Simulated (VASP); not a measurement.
# Sc (Im-3m) in VASP: further runs

Runs on Sc. Level: r2SCAN. Tasks: single point.

All numbers are computed with VASP 6.6.1; they aren't measurements. Logs are shortened: lines on timing, memory, paths and dates and some standing lists are left out, and cuts for length are marked.

### Step 1. The cell of the first run

It takes space group Im-3m (No. 229, cubic). Conventional cell: a = 3.537 Å, b = 3.537 Å, c = 3.537 Å, α = 90.00°, β = 90.00°, γ = 90.00°. Sc (site symmetry m-3m) has 14 Sc at 3.06 to 3.54 Å within 4.0 Å.

This isn't the form of Sc at room conditions, which is hcp.

### Step 2. Single point, r2SCAN (22.13 Å³/atom)

Contents of POSCAR:

```
Sc
1.0
   -1.7687344201      1.7687344201      1.7687344201
    1.7687344201     -1.7687344201      1.7687344201
    1.7687344201      1.7687344201     -1.7687344201
Sc
1
Direct
    0.0000000000      0.0000000000      0.0000000000
```

Contents of INCAR.step1:

```
ALGO     = Normal         # electronic algorithm
EDIFF    = 1E-5           # SCF threshold, eV
ENCUT    = 550            # plane-wave cutoff, eV
GGA      = PE             # functional
GGA_COMPAT= F            
ISMEAR   = -1             # smearing method
LASPH    = T              # aspherical terms in the spheres
LCHARG   = F              # write CHGCAR
LREAL    = F              # projectors in reciprocal space
LWAVE    = T              # write WAVECAR
NBANDS   = 12             # bands
NELM     = 120            # most SCF steps
PREC     = Accurate       # precision mode
SIGMA    = 0.1            # smearing width, eV
```

Contents of INCAR.step2:

```
ALGO     = Normal         # electronic algorithm
EDIFF    = 1E-6           # SCF threshold, eV
ENCUT    = 550            # plane-wave cutoff, eV
GGA_COMPAT= F            
ISIF     = 2              # what is computed and relaxed
ISMEAR   = -1             # smearing method
ISTART   = 1            
LASPH    = T              # aspherical terms in the spheres
LCHARG   = F              # write CHGCAR
LMIXTAU  = T            
LREAL    = F              # projectors in reciprocal space
LWAVE    = F              # write WAVECAR
METAGGA  = R2SCAN         # meta-GGA
NBANDS   = 12             # bands
NELM     = 120            # most SCF steps
PREC     = Accurate       # precision mode
SIGMA    = 0.1            # smearing width, eV
```

Contents of KPOINTS:

```
k-points
0
Gamma
  14 14 14
```

Potentials or basis: VASP PAW PBE potentials, release 64 (Sc_sv).

Run with:

```console
> cat potpaw_PBE.64/Sc_sv/POTCAR > POTCAR
> cp INCAR.step1 INCAR
> mpirun -np 1 vasp_std > vasp.out
> cp INCAR.step2 INCAR
> mpirun -np 1 vasp_std > vasp.out
```

OUTCAR:

```text
EDIFF = 1E-6
   ENCUT = 550
   ISIF = 2
   ISMEAR = -1
   ISTART = 1
   LASPH = T
   LREAL = F
   METAGGA = R2SCAN
   NELM = 120
   PREC = Accurate

 ion  position               nearest neighbor table
   1  0.000  0.000  0.000-

  LATTYP: Found a body centered cubic cell.
 ALAT       =     3.5374688402

  Lattice vectors:

 A1 = (  -1.7687344201,   1.7687344201,   1.7687344201)
 A2 = (   1.7687344201,  -1.7687344201,   1.7687344201)
 A3 = (   1.7687344201,   1.7687344201,  -1.7687344201)

Analysis of symmetry for initial positions (statically):
=====================================================================
 Subroutine PRICEL returns:
 Original cell was already a primitive cell.

 Routine SETGRP: Setting up the symmetry group for a
 body centered cubic supercell.

 Subroutine GETGRP returns: Found 48 space group operations
 (whereof 48 operations were pure point group operations)
 out of a pool of 48 trial point group operations.

The static configuration has the point symmetry O_h .

Analysis of symmetry for dynamics (positions and initial velocities):
=====================================================================
 Subroutine PRICEL returns:
 Original cell was already a primitive cell.

 Routine SETGRP: Setting up the symmetry group for a
 body centered cubic supercell.

 Subroutine GETGRP returns: Found 48 space group operations
 (whereof 48 operations were pure point group operations)
 out of a pool of 48 trial point group operations.

The dynamic configuration has the point symmetry O_h .

 Subroutine INISYM returns: Found 48 space group operations
 (whereof 48 operations are pure point group operations),
 and found     1 'primitive' translations

----------------------------------------------------------------------------------------

                                     Primitive cell

  volume of cell :      22.1334

  direct lattice vectors                    reciprocal lattice vectors
    -1.768734420  1.768734420  1.768734420     0.000000000  0.282688002  0.282688002
     1.768734420 -1.768734420  1.768734420     0.282688002  0.000000000  0.282688002
     1.768734420  1.768734420 -1.768734420     0.282688002  0.282688002  0.000000000

  length of vectors
     3.063537881  3.063537881  3.063537881     0.399781207  0.399781207  0.399781207

  position of ions in fractional coordinates (direct lattice)
     0.000000000  0.000000000  0.000000000

  ion indices of the primitive-cell ions
   primitive index   ion index
                 1           1

[... 78 lines left out ...]
   ISYM   =      2    0-nonsym 1-usesym 2-fastsym
   POTIM  = 0.5000    time-step for ionic-motion
   TEBEG  =    0.0;   TEEND  =   0.0 temperature during run
   PSTRESS=    0.0 pullay stress
   NELECT =      11.0000    total number of electrons
   NUPDOWN=      -1.0000    fix difference up-down
   EMIN   =  10.00;   EMAX   =-10.00  energy-range for DOS
   EFERMI =   0.00;   METHOD = LEGACY
   ISMEAR =    -1;   SIGMA  =   0.10  broadening in eV -4-tet -1-fermi 0-gaus
   EFERMI_NEDOS =   21; number of points for ismear=-14 and -15
   IALGO  =     38    algorithm
   IMIX   =      4    mixing-type and parameters
     AMIX     =   0.40;   BMIX     =  1.00
     AMIX_MAG =   1.60;   BMIX_MAG =  1.00
  volume/ion in A,a.u.               =      22.13       149.36
  Fermi-wavevector in a.u.,A,eV,Ry     =   1.296751  2.450503 22.879039  1.681562
  Thomas-Fermi vector in A             =   2.428187
   LORBIT       =      0    0 simple, 1 ext, 2 COOP (PROOUT), +10 PAW based schemes
   METAGGA = R2SCAN    functional components
   LHFCALC =     F    Hartree Fock is set to
   AEXX    =    0.0000 exact exchange contribution
   IVDW    =     0    specifies the selected vdW correction
   LEPSILON=     F    determine dielectric tensor
   LRPA    =     F    only Hartree local field effects (RPA)
 non-spin polarized calculation
  energy-cutoff  :      550.00
  volume of cell :       22.13
 maximum number of plane-waves:       682
   NGX = 11   NGY = 11   NGZ = 11

 number of electron      10.9999997 magnetization

 Free energy of the ion-electron system (eV)
  ---------------------------------------------------
  ext. energy  EPLUGINS =         0.00000000
  ---------------------------------------------------
  free energy    TOTEN  =       -11.23756353 eV

  energy without entropy =      -11.17292090  energy(sigma->0) =      -11.20524221

 E-fermi :   4.5319     XC(G=0): -11.0697

 val. band max:        4.5217807135   @ k =  -0.2857   0.2857   0.2857
 cond. band min:       4.5325666125   @ k =   0.2143   0.2143   0.1429
 fundamental gap:      0.0107858990
 Fermi energy:         4.5318927151

 k-point     1 :       0.0000    0.0000    0.0000
  band No.  band energies     occupation
      1     -46.8989      2.00000
      2     -24.2554      2.00000
      3     -24.2554      2.00000
      4     -24.2554      2.00000
      5      -1.2803      2.00000
      6       6.4015      0.00000
      7       6.4016      0.00000
      8       6.4016      0.00000
      9       7.9311      0.00000
     10       7.9311      0.00000
     11      19.8993      0.00000
     12      19.8993      0.00000
[... 331 lines left out ...]
 k-point    24 :       0.3571    0.2857   -0.0000
  band No.  band energies     occupation
      1     -46.7836      2.00000
      2     -24.6951      2.00000
      3     -24.6042      2.00000
      4     -24.3252      2.00000
      5       3.8736      1.99724
      6       4.3054      1.81180
      7       4.4716      1.29258
      8       8.0916      0.00000
      9       8.3162      0.00000
     10      11.5537      0.00000
     11      12.5891      0.00000
     12      13.2289      0.00000

 [... further k-points ...]

------------------------ aborting loop because EDIFF is reached ----------------------------------------

  FORCE on cell =-STRESS in cart. coord.  units (eV):
  Direction    XX          YY          ZZ          XY          YZ          ZX
  --------------------------------------------------------------------------------------
  -------------------------------------------------------------------------------------
  Total        1.2065012      1.2065012      1.2065012     -0.0000000      0.0000000     -0.0000000
  in kB       87.3354299     87.3354299     87.3354299     -0.0000000      0.0000000     -0.0000000
  external PRESSURE =      87.3354299 kB  Pullay stress =       0.0000000 kB

 VOLUME and BASIS-vectors are now :
 -----------------------------------------------------------------------------
  energy-cutoff  :      550.00
  volume of cell :       22.13
      direct lattice vectors                 reciprocal lattice vectors
    -1.768734420  1.768734420  1.768734420     0.000000000  0.282688002  0.282688002
     1.768734420 -1.768734420  1.768734420     0.282688002  0.000000000  0.282688002
     1.768734420  1.768734420 -1.768734420     0.282688002  0.282688002  0.000000000

 POSITION                                       TOTAL-FORCE (eV/Angst)
 -----------------------------------------------------------------------------------
      0.00000      0.00000      0.00000         0.000000     -0.000000     -0.000000
 -----------------------------------------------------------------------------------
    total drift:                               -0.000000      0.000000      0.000000

  FREE ENERGIE OF THE ION-ELECTRON SYSTEM (eV)
  ---------------------------------------------------
  free  energy   TOTEN  =       -11.2375635285 eV

  energy  without entropy=      -11.1729209008  energy(sigma->0) =      -11.20524221
```

OUTCAR.step1:

```text
EDIFF = 1E-5
   ENCUT = 550
   GGA = PE
   ISMEAR = -1
   LASPH = T
   LREAL = F
[... 573 lines left out ...]

 POSITION                                       TOTAL-FORCE (eV/Angst)
 -----------------------------------------------------------------------------------
      0.00000      0.00000      0.00000        -0.000000     -0.000000      0.000000
 -----------------------------------------------------------------------------------
    total drift:                                0.000000      0.000000     -0.000000

  FREE ENERGIE OF THE ION-ELECTRON SYSTEM (eV)
  ---------------------------------------------------
  free  energy   TOTEN  =        -6.1232631152 eV

  energy  without entropy=       -6.0495753417  energy(sigma->0) =       -6.08641923
```

OSZICAR.step1:

```text
N       E                     dE             d eps       ncg     rms          rms(c)
DAV:   1     0.740721505181E+02    0.74072E+02   -0.53024E+03  2512   0.950E+02
DAV:   2    -0.542486120700E+01   -0.79497E+02   -0.77970E+02  2496   0.290E+02
DAV:   3    -0.674197412045E+01   -0.13171E+01   -0.12947E+01  3272   0.501E+01
DAV:   4    -0.676279755214E+01   -0.20823E-01   -0.20817E-01  3076   0.503E+00
DAV:   5    -0.676313747478E+01   -0.33992E-03   -0.33992E-03  3316   0.625E-01    0.588E+00
DAV:   6    -0.620338317915E+01    0.55975E+00   -0.80366E-01  3708   0.135E+01    0.181E+00
DAV:   7    -0.612842148599E+01    0.74962E-01   -0.17121E-01  3824   0.582E+00    0.561E-01
DAV:   8    -0.612370386200E+01    0.47176E-02   -0.11745E-02  2796   0.160E+00    0.160E-01
DAV:   9    -0.612326042584E+01    0.44344E-03   -0.14870E-03  3552   0.597E-01    0.202E-02
DAV:  10    -0.612326311520E+01   -0.26894E-05   -0.27766E-05  3364   0.608E-02
   1 F= -.61232631E+01 E0= -.60864192E+01  d E =-.736878E-01
```

It took 54 s on 1 thread of Intel Xeon (Emerald Rapids), shared host; peak memory 0.16 GiB.

What came out:

| Quantity | Value |
| --- | --- |
| Free energy | -11.2376 eV |
| Pressure | 8.7 GPa |
| Band gap on the k mesh | zero (an odd number of electrons rules out a gap without spin polarisation) |

Caveat: the cell stands under pressure; the PAW data sets were made with another functional, which shifts forces and pressure a little.

### Step 3. Single point, r2SCAN, collinear spin (25.17 Å³/atom)

This run uses another cell than the first one, of 25.17 Å³/atom.

Contents of POSCAR:

```
Sc
1.0
   -1.8460918887      1.8460918887      1.8460918887
    1.8460918887     -1.8460918887      1.8460918887
    1.8460918887      1.8460918887     -1.8460918887
Sc
1
Direct
    0.0000000000      0.0000000000      0.0000000000
```

Contents of INCAR.step1:

```
PREC = Accurate ; ENCUT = 520
ISMEAR = -1 ; SIGMA = 0.05
LREAL = False ; LASPH = True
NELM = 150 ; ISPIN = 2
MAGMOM = 0.299 ; LMAXMIX = 4
NBANDS = 16 ; GGA = PE
ALGO = Normal ; EDIFF = 1E-4
LWAVE = True ; LCHARG = False
```

Contents of INCAR.step2:

```
PREC = Accurate ; ENCUT = 520
EDIFF = 1E-6 ; ISMEAR = -1
SIGMA = 0.05 ; LREAL = False
LASPH = True ; NELM = 150
ALGO = Normal ; ISIF = 2
LWAVE = False ; LCHARG = False
ISPIN = 2 ; MAGMOM = 0.299
LORBIT = 11 ; LMAXMIX = 4
METAGGA = R2SCAN ; LMIXTAU = True
NBANDS = 16 ; ISTART = 1
```

Contents of KPOINTS:

```
regular mesh
0
Gamma
  20 20 20
```

Potentials or basis: VASP PAW PBE potentials, release 64 (Sc_sv).

Run with:

```console
> cat potpaw_PBE.64/Sc_sv/POTCAR > POTCAR
> cp INCAR.step1 INCAR
> mpirun -np 1 vasp_std > vasp.out
> cp INCAR.step2 INCAR
> mpirun -np 1 vasp_std > vasp.out
```

OUTCAR:

```text
PREC = Accurate
   ENCUT = 520
   EDIFF = 1E-6
   ISMEAR = -1
   LREAL = False
   LASPH = True
   NELM = 150
   ISIF = 2
   ISPIN = 2
   LORBIT = 11
   METAGGA = R2SCAN
   ISTART = 1

 ion  position               nearest neighbor table
   1  0.000  0.000  0.000-

  LATTYP: Found a body centered cubic cell.
 ALAT       =     3.6921837774

  Lattice vectors:

 A1 = (  -1.8460918887,   1.8460918887,   1.8460918887)
 A2 = (   1.8460918887,  -1.8460918887,   1.8460918887)
 A3 = (   1.8460918887,   1.8460918887,  -1.8460918887)

Analysis of symmetry for initial positions (statically):
=====================================================================
 Subroutine PRICEL returns:
 Original cell was already a primitive cell.

 Routine SETGRP: Setting up the symmetry group for a
 body centered cubic supercell.

 Subroutine GETGRP returns: Found 48 space group operations
 (whereof 48 operations were pure point group operations)
 out of a pool of 48 trial point group operations.

The static configuration has the point symmetry O_h .

Analysis of symmetry for dynamics (positions and initial velocities):
[... 641 lines left out ...]
 k-point     1 :       0.0000    0.0000    0.0000
  band No.  band energies     occupation
      1     -48.0778      1.00000
      2     -25.5160      1.00000
      3     -25.5160      1.00000
      4     -25.5160      1.00000
      5      -1.8482      1.00000
      6       5.3945      0.00000
[... 435 lines left out ...]
      5       0.4964      1.00000
      6       4.2891      0.00001
[... 8 lines left out ...]
     15      22.7833      0.00000
     16      23.0963      0.00000

 [... further k-points ...]

------------------------ aborting loop because EDIFF is reached ----------------------------------------

  FORCE on cell =-STRESS in cart. coord.  units (eV):
  Direction    XX          YY          ZZ          XY          YZ          ZX
  --------------------------------------------------------------------------------------
  -------------------------------------------------------------------------------------
  Total       -0.0021935     -0.0021935     -0.0021935      0.0000000      0.0000000      0.0000000
  in kB       -0.1396448     -0.1396448     -0.1396448      0.0000000      0.0000000      0.0000000
  external PRESSURE =      -0.1396448 kB  Pullay stress =       0.0000000 kB

 VOLUME and BASIS-vectors are now :
 -----------------------------------------------------------------------------
  energy-cutoff  :      520.00
  volume of cell :       25.17
      direct lattice vectors                 reciprocal lattice vectors
    -1.846091889  1.846091889  1.846091889     0.000000000  0.270842423  0.270842423
     1.846091889 -1.846091889  1.846091889     0.270842423  0.000000000  0.270842423
     1.846091889  1.846091889 -1.846091889     0.270842423  0.270842423  0.000000000

 POSITION                                       TOTAL-FORCE (eV/Angst)
 -----------------------------------------------------------------------------------
      0.00000      0.00000      0.00000         0.000000     -0.000000     -0.000000
 -----------------------------------------------------------------------------------
    total drift:                                0.000000     -0.000000     -0.000000

  FREE ENERGIE OF THE ION-ELECTRON SYSTEM (eV)
  ---------------------------------------------------
  free  energy   TOTEN  =       -11.2890323245 eV

  energy  without entropy=      -11.2702720993  energy(sigma->0) =      -11.27965221

 total charge

# of ion       s       p       d       tot
------------------------------------------
    1        2.253   6.121   0.923   9.297

 magnetization (x)

# of ion       s       p       d       tot
------------------------------------------
    1       -0.000  -0.001  -0.004  -0.005
```

OUTCAR.step1:

```text
PREC = Accurate
   ENCUT = 520
   ISMEAR = -1
   LREAL = False
   LASPH = True
   NELM = 150
[... 1147 lines left out ...]
 POSITION                                       TOTAL-FORCE (eV/Angst)
 -----------------------------------------------------------------------------------
      0.00000      0.00000      0.00000        -0.000000      0.000000      0.000000
 -----------------------------------------------------------------------------------
    total drift:                               -0.000000      0.000000      0.000000

  FREE ENERGIE OF THE ION-ELECTRON SYSTEM (eV)
  ---------------------------------------------------
  free  energy   TOTEN  =        -6.1548478130 eV

  energy  without entropy=       -6.1332322085  energy(sigma->0) =       -6.14404001
```

Run time: 7.6 min. Hardware: 1 thread of AMD EPYC 9R45 (Zen 5), shared host; peak memory 0.24 GiB.

Results:

- Free energy: -11.2890 eV
- Pressure: 0.0 GPa
- Net moment: -0.01 μB per cell
- Valence electrons inside the program's atomic spheres: Sc 9.30

Caveat: the PAW data sets were made with another functional, which shifts forces and pressure a little.
